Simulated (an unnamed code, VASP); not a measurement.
**TiO2 in VASP and in the unnamed code**

```
Ti O
1.0
    -1.95900    1.86386    4.75700
     1.86386   -1.95900    4.75700
     1.92115    1.92115   -4.79485
Ti O
2 4
Direct
  0.00000 0.00000 0.00000
  0.75000 0.25000 0.50000
  0.20660 0.20660 0.00000
  0.95660 0.45660 0.50000
  0.54340 0.04340 0.50000
  0.79340 0.79340 0.00000
```

Change from the starting cell: equal xy, yz and zx shear strains of -2 %.

Alike in both runs: task single point; functional PBE; k mesh 13 × 13 × 13; occupations fermi-dirac, width 0.08 eV; no spin polarisation.

|  | VASP | unnamed code |
| --- | --- | --- |
| version | VASP 6.6.1 | unnamed code |
| potentials or method | VASP PAW PBE potentials, release 64 (Ti_sv, O), cutoff 520 eV | all-electron LAPW, scalar-relativistic |

```tsv
	VASP	unnamed code	unnamed code less VASP
pressure (GPa)	6.7	6.0	-0.72
traceless stress, the component that is largest in VASP (GPa)	2.80	2.70	-0.106
rms of the force components (eV/Å)	0.189	0.180	-0.0085
```

Atom by atom the forces differ by 0.011 eV/Å (rms over components). The unnamed code ran all-electron here, and VASP with PAW potentials.

How long it took:

|  | VASP | unnamed code |
| --- | --- | --- |
| wall time | not given | 5.2 min |
| run on | 4 cores (one MPI rank each) | 2 threads |
| processor | virtual AMD Turin | Intel Xeon Platinum 8488C (Sapphire Rapids) |
| launch command | `mpirun -np 4 vasp_std > vasp.out` | `dft run input.yaml --threads 2 --pin off --max-ram 6144MiB --backend cpu --events-out ev --progress --plain --runs-dir out` |

Each time is that of a single run on a host shared with other jobs, which can slow it. A run may also have computed things that aren't shown. The unnamed code was a development build.
